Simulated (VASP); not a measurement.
Here is a VASP 6.6.1 calculation.

The input INCAR:

```
PREC = Accurate
ENCUT = 500
EDIFF = 1E-6
ISMEAR = 0
SIGMA = 0.2
LREAL = False
LASPH = True
NELM = 120
ALGO = Normal
ISIF = 2
LWAVE = False
LCHARG = False
GGA = PE
NBANDS = 38
GGA_COMPAT = False
```

File KPOINTS:

```
Automatic mesh
0
Gamma
  4 4 4
```

POSCAR

```
Ta5Si
1.0
    5.2155134486      0.0000000028      0.0000000000
   -2.6077567268      4.5167671389      0.0000000000
    0.0000000000      0.0000000000      5.1600785764
Ta Si
5 1
Direct
    0.5000000000      0.0000000000      0.5000000000
    0.5000000000      0.5000000000      0.5000000000
    0.0000000000      0.5000000000      0.5000000000
    0.3333333333      0.6666666667      0.0000000000
    0.6666666667      0.3333333333      0.0000000000
    0.0000000000      0.0000000000      0.0000000000
```

Potentials or basis: VASP PAW PBE potentials, release 64 (Ta_pv, Si).

The run is started by

```console
$ cat potpaw_PBE.64/Ta_pv/POTCAR potpaw_PBE.64/Si/POTCAR > POTCAR
$ mpirun -np 1 vasp_std > vasp.out
```

Problem. Predict the pressure.

Solution. 0.1 GPa.

Problem. Predict the band gap on the k mesh.

Solution. Zero (an odd number of electrons rules out a gap without spin polarisation).

Stress tensor (GPa, compression positive):
```
 0.24  0.00  0.00
 0.00  0.24  0.00
 0.00  0.00 -0.12
```

Caveat: spin-orbit coupling is left out, which moves the levels of the heavy elements.

Run time: the PBE single point behind this (6 atoms in its input) took 52 s of wall time on one MPI rank of Intel Xeon (Emerald Rapids). The host was shared with other jobs.
